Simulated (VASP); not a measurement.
A run of VASP 6.6.1 is set up as follows.

File POSCAR:

```
GeH
1.0
    4.0118177241      0.0000000000      0.0000000000
   -2.0059088620      3.4743360644      0.0000000000
    0.0000000000      0.0000000000     31.3716000000
Ge H
2 2
Direct
    0.3333333333      0.6666666667      0.3304570051
    0.6666666667      0.3333333333      0.3070622799
    0.3333333333      0.6666666667      0.3793750037
    0.6666666667      0.3333333333      0.2581442813
```

The input INCAR.step1:

```
SYSTEM = GeH
PREC     = Accurate       ! precision mode
ENCUT    = 450            ! plane-wave cutoff, eV
ISMEAR   = 0              ! smearing method
SIGMA    = 0.01           ! smearing width, eV
LREAL    = .FALSE.        ! projectors in reciprocal space
LASPH    = .TRUE.         ! aspherical terms in the spheres
NELM     = 120            ! most SCF steps
LDIPOL   = .TRUE.       
IDIPOL   = 3            
DIPOL    = 0.5 0.5 0.319
NBANDS   = 23             ! bands
GGA      = PE             ! functional
ALGO     = Normal         ! electronic algorithm
EDIFF    = 1E-5           ! SCF threshold, eV
LWAVE    = .TRUE.         ! write WAVECAR
LCHARG   = .FALSE.        ! write CHGCAR
GGA_COMPAT= .FALSE.      
NELMDL   = -8
```

File INCAR.step2:

```
SYSTEM = GeH
PREC     = Accurate       ! precision mode
ENCUT    = 450            ! plane-wave cutoff, eV
EDIFF    = 1E-6           ! SCF threshold, eV
ISMEAR   = 0              ! smearing method
SIGMA    = 0.01           ! smearing width, eV
LREAL    = .FALSE.        ! projectors in reciprocal space
LASPH    = .TRUE.         ! aspherical terms in the spheres
NELM     = 120            ! most SCF steps
ALGO     = Normal         ! electronic algorithm
ISIF     = 2              ! what is computed and relaxed
LWAVE    = .FALSE.        ! write WAVECAR
LCHARG   = .FALSE.        ! write CHGCAR
LDIPOL   = .TRUE.       
IDIPOL   = 3            
DIPOL    = 0.5 0.5 0.319
METAGGA  = R2SCAN         ! meta-GGA
LMIXTAU  = .TRUE.       
NBANDS   = 23             ! bands
ISTART   = 1            
GGA_COMPAT= .FALSE.
```

File KPOINTS:

```
Automatic mesh
0
G
  6 6 1
  0 0 0
```

Potentials or basis: VASP PAW PBE potentials, release 64 (Ge_d, H).

Launch:

```sh
$ cat potpaw_PBE.64/Ge_d/POTCAR potpaw_PBE.64/H/POTCAR > POTCAR
$ cp INCAR.step1 INCAR
$ mpirun -np 1 vasp_std > vasp.out
$ cp INCAR.step2 INCAR
$ mpirun -np 1 vasp_std > vasp.out
```

What does it give for the largest force?

0.032 eV/Å.

What does it give for the band gap on the k mesh?

1.52 eV.

Forces on the atoms (eV/Å):
```
Ge   0.000  0.000 -0.023
Ge   0.000  0.000  0.023
H    0.000  0.000  0.032
H    0.000  0.000 -0.032
```

Caveat: the PAW data sets were made with another functional, which shifts forces and pressure a little.

Cost: the r2SCAN single point behind this (4 atoms in its input) took 3.9 min of wall time on one MPI rank of Intel Xeon 8481C. The host was shared, so the time is rough.
